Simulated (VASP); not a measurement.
A run of VASP 6.6.1:

File INCAR:

```
SYSTEM = PtSe2
  PREC = Accurate
  ENCUT = 400
  EDIFF = 1E-6
  ISMEAR = 0
  SIGMA = 0.02
  LREAL = .False.
  LASPH = .True.
  NELM = 120
  ALGO = Normal
  ISIF = 2
  LWAVE = .False.
  LCHARG = .True.
  LDIPOL = .True.
  IDIPOL = 3
  DIPOL = 0.5 0.5 0.500
  GGA = PE
  IVDW = 12
  LELF = .True.
  LVHAR = .True.
  LVACPOTAV = .True.
  NBANDS = 18
  GGA_COMPAT = .False.
  NELMDL = -8
```

The input KPOINTS:

```
Automatic mesh
0
Gamma
  9 9 1
  0 0 0
```

File POSCAR:

```
PtSe2
1.0
    3.8060000000      0.0000000000      0.0000000000
   -1.9030000000      3.2960926868      0.0000000000
    0.0000000000      0.0000000000     31.1212903780
Se Pt
2 1
Direct
    0.6666666667      0.3333333333      0.4589187985
    0.3333333333      0.6666666667      0.5410812015
    0.0000000000      0.0000000000      0.5000000000
```

Potentials or basis: VASP PAW PBE potentials, release 64 (Se, Pt).

Command:

```sh
$ cat potpaw_PBE.64/Se/POTCAR potpaw_PBE.64/Pt/POTCAR > POTCAR
$ mpirun -np 1 vasp_std > vasp.out
```

Hardware: 1 thread of Intel Xeon 8481C, with other jobs on the host.

Estimate the wall time of this run.

It took 3.3 min on 1 thread of Intel Xeon 8481C, on a shared host, peak memory 0.43 GiB. Counts: scf iterations 24, k points 12.
